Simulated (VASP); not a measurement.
# Ir (P6_3/mmc) in VASP: relaxation of cell and atoms with PBEsol

Aim: the relaxation of cell and atoms of Ir with PBEsol.

All numbers are computed with VASP 6.6.1; they aren't measurements. Logs are shortened: lines on timing, memory, paths and dates and some standing lists are left out, and cuts for length are marked.

## (1) The cell of the first run

Symmetry: P6_3/mmc, No. 194, hexagonal system. Conventional cell: a = 2.597 Å, b = 2.597 Å, c = 4.208 Å, α = 90.00°, β = 90.00°, γ = 120.00°. Within 3.4 Å of Ir (site symmetry -6m2) lie 12 Ir at 2.58 to 2.60 Å.

This isn't the form of Ir at room conditions, which is fcc.

## (2) Relaxation of cell and atoms, PBEsol, target pressure 72 GPa, at which the enthalpy is minimised

Input file INCAR:

```
PREC = Accurate ; ENCUT = 500
EDIFF = 1E-7 ; ISMEAR = -1
SIGMA = 0.05 ; LREAL = F
LASPH = T ; NELM = 120
ALGO = Normal ; ISIF = 3
LWAVE = F ; LCHARG = F
GGA = PS ; IBRION = 2
NSW = 60 ; EDIFFG = -0.005
PSTRESS = 720.0 ; GGA_COMPAT = F
NELMIN = 4
```

Input file KPOINTS:

```
Automatic mesh
0
Gamma
  17 17 9
```

Input file POSCAR:

```
Ir
1.0
    2.5974707901      0.0000000000      0.0000000000
   -1.2987353950      2.2494756898      0.0000000000
    0.0000000000      0.0000000000      4.2079026800
Ir
2
Direct
    0.3333333333      0.6666666667      0.2500000000
    0.6666666667      0.3333333333      0.7500000000
```

Potentials or basis: VASP PAW PBE potentials, release 64 (Ir).

Launch:

```
cat potpaw_PBE.64/Ir/POTCAR > POTCAR
mpirun -np 1 vasp_std > vasp.out
```

OUTCAR:

```text
PREC = Accurate
   ENCUT = 500
   EDIFF = 1E-7
   ISMEAR = -1
   LREAL = F
   LASPH = T
   NELM = 120
   ISIF = 3
   GGA = PS
   IBRION = 2
   NSW = 60
   EDIFFG = -0.005
   PSTRESS = 720.0
   NELMIN = 4

 ion  position               nearest neighbor table
   1  0.333  0.667  0.250-   2 2.58   2 2.58   2 2.58   2 2.58   2 2.58   2 2.58
   2  0.667  0.333  0.750-   1 2.58   1 2.58   1 2.58   1 2.58   1 2.58   1 2.58

  LATTYP: Found a hexagonal cell.
 ALAT       =     2.5974707901
 C/A-ratio  =     1.6200000000

  Lattice vectors:

 A1 = (   2.5974707901,   0.0000000000,   0.0000000000)
 A2 = (  -1.2987353950,   2.2494756898,   0.0000000000)
 A3 = (   0.0000000000,   0.0000000000,   4.2079026800)

Analysis of symmetry for initial positions (statically):
=====================================================================
 Subroutine PRICEL returns:
 Original cell was already a primitive cell.

 Routine SETGRP: Setting up the symmetry group for a
 hexagonal supercell.

 Subroutine GETGRP returns: Found 24 space group operations
 (whereof 12 operations were pure point group operations)
 out of a pool of 24 trial point group operations.

The static configuration has the point symmetry D_3d.
 The point group associated with its full space group is D_6h.

Analysis of symmetry for dynamics (positions and initial velocities):
=====================================================================
 Subroutine PRICEL returns:
 Original cell was already a primitive cell.

 Routine SETGRP: Setting up the symmetry group for a
 hexagonal supercell.

 Subroutine GETGRP returns: Found 24 space group operations
 (whereof 12 operations were pure point group operations)
 out of a pool of 24 trial point group operations.

The dynamic configuration has the point symmetry D_3d.
 The point group associated with its full space group is D_6h.

 Subroutine INISYM returns: Found 24 space group operations
 (whereof 12 operations are pure point group operations),
 and found     1 'primitive' translations

----------------------------------------------------------------------------------------

                                     Primitive cell

  volume of cell :      24.5866

  direct lattice vectors                    reciprocal lattice vectors
     2.597470790  0.000000000  0.000000000     0.384989892  0.222274018  0.000000000
    -1.298735395  2.249475690  0.000000000     0.000000000  0.444548036  0.000000000
     0.000000000  0.000000000  4.207902680     0.000000000  0.000000000  0.237648082

  length of vectors
     2.597470790  2.597470790  4.207902680     0.444548036  0.444548036  0.237648082

  position of ions in fractional coordinates (direct lattice)
     0.333333333  0.666666667  0.250000000
     0.666666667  0.333333333  0.750000000

  ion indices of the primitive-cell ions
   primitive index   ion index
                 1           1
                 2           2

----------------------------------------------------------------------------------------

 KPOINTS: Automatic mesh

Automatic generation of k-mesh.
 Grid dimensions read from file:
 generate k-points for:   17   17    9

 Generating k-lattice:

  Cartesian coordinates                     Fractional coordinates (reciprocal lattice)
     0.022646464  0.013074942  0.000000000     0.058823529  0.000000000  0.000000000
     0.000000000  0.026149884  0.000000000     0.000000000  0.058823529  0.000000000
     0.000000000  0.000000000  0.026405342     0.000000000  0.000000000  0.111111111

  Length of vectors
     0.026149884  0.026149884  0.026405342

  Shift w.r.t. Gamma in fractional coordinates (k-lattice)
     0.000000000  0.000000000  0.000000000

 Subroutine IBZKPT returns following result:
 ===========================================

 Found    165 irreducible k-points:

 Following reciprocal coordinates:
            Coordinates               Weight
  0.000000  0.000000  0.000000      1.000000
  0.058824  0.000000  0.000000      6.000000
  0.117647  0.000000  0.000000      6.000000
  0.176471  0.000000  0.000000      6.000000
  0.235294  0.000000  0.000000      6.000000
  0.294118  0.000000  0.000000      6.000000
[... 16 lines left out ...]
  0.411765  0.117647  0.000000     12.000000
  0.176471  0.176471  0.000000      6.000000
 [... further k-points ...]
   k-points           NKPTS =    165   k-points in BZ     NKDIM =    165   number of bands    NBANDS=     13
   number of dos      NEDOS =    301   number of ions     NIONS =      2
   total plane-waves  NPLWV =  12800
   dimension x,y,z NGX =    20 NGY =   20 NGZ =   32
   dimension x,y,z NGXF=    40 NGYF=   40 NGZF=   64
   ions per type =               2
   NGX,Y,Z   is equivalent  to a cutoff of  12.80, 12.80, 12.64 a.u.
   NGXF,Y,Z  is equivalent  to a cutoff of  25.60, 25.60, 25.29 a.u.
 SYSTEM =  unknown system
   PREC   = accura    normal or accurate (medium, high low for compatibility)
   ISTART =      0    job   : 0-new  1-cont  2-samecut
   ICHARG =      2    charge: 1-file 2-atom 10-const
   ISPIN  =      1    spin polarized calculation?
   LNONCOLLINEAR =      F non collinear calculations
   LSORBIT =      F    spin-orbit coupling
   LASPH  =      T    aspherical Exc in radial PAW
   ENCUT  =  500.0 eV  36.75 Ry    6.06 a.u.   4.74  4.74  7.67*2*pi/ulx,y,z
   NELM   =    120;   NELMIN=  4; NELMDL= -5     # of ELM steps
   EDIFF  = 0.1E-06   stopping-criterion for ELM
   LREAL  =      F    real-space projection
   EDIFFG = -.5E-02   stopping-criterion for IOM
   NSW    =     60    number of steps for IOM
   IBRION =      2    ionic relax: 0-MD 1-quasi-New 2-CG
   NFREE  =      1    steps in history (QN), initial steepest desc. (CG)
   ISIF   =      3    stress and relaxation
   ISYM   =      2    0-nonsym 1-usesym 2-fastsym
   POTIM  = 0.5000    time-step for ionic-motion
   TEBEG  =    0.0;   TEEND  =   0.0 temperature during run
   PSTRESS=  720.0 pullay stress
   NELECT =      18.0000    total number of electrons
   NUPDOWN=      -1.0000    fix difference up-down
   EMIN   =  10.00;   EMAX   =-10.00  energy-range for DOS
   EFERMI =   0.00;   METHOD = LEGACY
   ISMEAR =    -1;   SIGMA  =   0.05  broadening in eV -4-tet -1-fermi 0-gaus
   EFERMI_NEDOS =   21; number of points for ismear=-14 and -15
   IALGO  =     38    algorithm
   IMIX   =      4    mixing-type and parameters
     AMIX     =   0.40;   BMIX     =  1.00
     AMIX_MAG =   1.60;   BMIX_MAG =  1.00
  volume/ion in A,a.u.               =      12.29        82.96
  Fermi-wavevector in a.u.,A,eV,Ry     =   1.475479  2.788252 29.620415  2.177039
  Thomas-Fermi vector in A             =   2.590123
   LORBIT       =      0    0 simple, 1 ext, 2 COOP (PROOUT), +10 PAW based schemes
   GGA     = PS    functional components
   LHFCALC =     F    Hartree Fock is set to
   AEXX    =    0.0000 exact exchange contribution
   IVDW    =     0    specifies the selected vdW correction
   LEPSILON=     F    determine dielectric tensor
   LRPA    =     F    only Hartree local field effects (RPA)
 conjugate gradient relaxation of ions
 non-spin polarized calculation
  energy-cutoff  :      500.00
  volume of cell :       24.59
 maximum number of plane-waves:       640
 NGX is ok and might be reduce to    20

--------------------------------------- Ionic step        1  -------------------------------------------

 number of electron      18.0000002 magnetization

 Free energy of the ion-electron system (eV)
  ---------------------------------------------------
  ext. energy  EPLUGINS =         0.00000000
  ---------------------------------------------------
  free energy    TOTEN  =       -18.71616222 eV

  energy without entropy =      -18.70245659  energy(sigma->0) =      -18.70930940

------------------------ aborting loop because EDIFF is reached ----------------------------------------

  FORCE on cell =-STRESS in cart. coord.  units (eV):
  Direction    XX          YY          ZZ          XY          YZ          ZX
  --------------------------------------------------------------------------------------
  -------------------------------------------------------------------------------------
  Total       11.7659379     11.7659379     12.0305512      0.0000000      0.0000000      0.0000000
  in kB      766.7247320    766.7247320    783.9681970      0.0000000      0.0000000      0.0000000
  external PRESSURE =      52.4725537 kB  Pullay stress =     720.0000000 kB

 VOLUME and BASIS-vectors are now :
 -----------------------------------------------------------------------------
  energy-cutoff  :      500.00
  volume of cell :       24.59
      direct lattice vectors                 reciprocal lattice vectors
     2.597470790  0.000000000  0.000000000     0.384989892  0.222274018  0.000000000
    -1.298735395  2.249475690  0.000000000     0.000000000  0.444548036  0.000000000
     0.000000000  0.000000000  4.207902680     0.000000000  0.000000000  0.237648082
[... 160 lines left out ...]
  FREE ENERGIE OF THE ION-ELECTRON SYSTEM (eV)
  ---------------------------------------------------
  free  energy   TOTEN  =       -18.7967570228 eV

  energy  without entropy=      -18.7828093048  energy(sigma->0) =      -18.78978316

  enthalpy is  TOTEN    =        -7.6702250935 eV   P V=       11.1265319292

--------------------------------------- Ionic step        6  -------------------------------------------

 number of electron      18.0000003 magnetization

 Free energy of the ion-electron system (eV)
  ---------------------------------------------------
  ext. energy  EPLUGINS =         0.00000000
  ---------------------------------------------------
  free energy    TOTEN  =       -18.79836992 eV

  energy without entropy =      -18.78444627  energy(sigma->0) =      -18.79140810

 E-fermi :  12.8759     XC(G=0): -14.8938

 val. band max:       12.8711773847   @ k =   0.4706   0.0000   0.2222
 cond. band min:      12.8935236723   @ k =   0.0588   0.0588   0.4444
 fundamental gap:      0.0223462877
 Fermi energy:        12.8758988597

 k-point     1 :       0.0000    0.0000    0.0000
  band No.  band energies     occupation
      1       0.0324      2.00000
      2       3.0707      2.00000
      3       7.9855      2.00000
      4       8.1090      2.00000
      5       8.1090      2.00000
      6       8.9388      2.00000
      7       8.9388      2.00000
      8       9.9499      2.00000
      9       9.9499      2.00000
     10      11.6450      2.00000
     11      13.2160      0.00222
     12      13.2160      0.00222
     13      21.2627      0.00000

 k-point     2 :       0.0588    0.0000    0.0000
  band No.  band energies     occupation
      1       0.1906      2.00000
      2       3.2145      2.00000
      3       7.6717      2.00000
      4       8.2483      2.00000
      5       8.3827      2.00000
      6       8.8426      2.00000
      7       9.0703      2.00000
      8       9.7455      2.00000
      9       9.8387      2.00000
     10      10.8581      2.00000
     11      13.2865      0.00054
[... 339 lines left out ...]
 k-point    24 :       0.1765    0.1765    0.0000
  band No.  band energies     occupation
      1       3.4435      2.00000
      2       5.3372      2.00000
      3       5.8541      2.00000
      4       5.8562      2.00000
      5       7.7524      2.00000
      6       8.1191      2.00000
      7       9.4193      2.00000
      8      10.1798      2.00000
      9      11.8539      2.00000
     10      12.8599      1.15877
     11      13.6768      0.00000
     12      20.7535      0.00000
     13      21.5341      0.00000

 [... further k-points ...]

------------------------ aborting loop because EDIFF is reached ----------------------------------------

  FORCE on cell =-STRESS in cart. coord.  units (eV):
  Direction    XX          YY          ZZ          XY          YZ          ZX
  --------------------------------------------------------------------------------------
  -------------------------------------------------------------------------------------
  Total       11.1288290     11.1288290     11.1285076      0.0000000      0.0000000      0.0000000
  in kB      720.0503054    720.0503054    720.0295114      0.0000000      0.0000000      0.0000000
  external PRESSURE =       0.0433741 kB  Pullay stress =     720.0000000 kB

 VOLUME and BASIS-vectors are now :
 -----------------------------------------------------------------------------
  energy-cutoff  :      500.00
  volume of cell :       24.76
      direct lattice vectors                 reciprocal lattice vectors
     2.601498959  0.000000000 -0.000000000     0.384393773  0.221929848 -0.000000000
    -1.300749480  2.252964187  0.000000000    -0.000000000  0.443859696 -0.000000000
     0.000000000  0.000000000  4.224927565     0.000000000 -0.000000000  0.236690448

 POSITION                                       TOTAL-FORCE (eV/Angst)
 -----------------------------------------------------------------------------------
     -0.00000      1.50198      1.05623        -0.000000      0.000000      0.000000
      1.30075      0.75099      3.16870         0.000000     -0.000000      0.000000
 -----------------------------------------------------------------------------------
    total drift:                                0.000000     -0.000000     -0.000000

  FREE ENERGIE OF THE ION-ELECTRON SYSTEM (eV)
  ---------------------------------------------------
  free  energy   TOTEN  =       -18.7983699247 eV

  energy  without entropy=      -18.7844462701  energy(sigma->0) =      -18.79140810

  enthalpy is  TOTEN    =        -7.6703184432 eV   P V=       11.1280514815

 reached required accuracy - stopping structural energy minimisation
```

It took 3 min on 1 thread of Intel Xeon 8481C, shared host; peak memory 0.18 GiB.

Results:

```
Free energy                                                : -18.7984 eV
Relaxed volume                                             : 12.38 Å³/atom
Relaxed cell                                               : a = 2.601 Å, b = 2.601 Å, c = 4.225 Å, α = 90.00°, β = 90.00°, γ = 120.00°
Space group after relaxing (to 0.1 Å)                      : P6_3/mmc (No. 194)
Energy change on relaxing (the run minimises the enthalpy) : -41.1 meV/atom
Ionic steps                                                : 6
Pressure after relaxing                                    : 72.0 GPa
Band gap on the k mesh                                     : zero (bands 9 and 10 overlap by 4.11 eV)
```

The path:
| step | energy change (eV) | largest force (eV/Å) | pressure (GPa) | volume (Å³) |
| --- | --- | --- | --- | --- |
| 1 | 0.0000 | 0.0000 | 77.25 | 24.59 |
| 2 | -0.5218 | 0.0000 | 39.35 | 26.05 |
| 3 | -0.0858 | 0.0000 | 71.78 | 24.77 |
| 4 | -0.0836 | 0.0000 | 71.92 | 24.77 |
| 5 | -0.0806 | 0.0000 | 72.09 | 24.76 |
| 6 | -0.0822 | 0.0000 | 72.00 | 24.76 |

Final structure:
```yaml
crystal:
  lattice:
    - [2.60150, 0.00000, 0.00000]
    - [-1.30075, 2.25296, 0.00000]
    - [0.00000, 0.00000, 4.22493]
  atoms:
    - { symbol: Ir, position: [0.33333, 0.66667, 0.25000] }
    - { symbol: Ir, position: [0.66667, 0.33333, 0.75000] }
```

Caveat: the cell is relaxed towards a set pressure, so the run minimises the enthalpy, not the energy; the PAW data sets were made with another functional, which shifts forces and pressure a little; spin-orbit coupling is left out, which moves the levels of the heavy elements.

The gap in the log of VASP goes by the Fermi energy; the results here count the filled bands.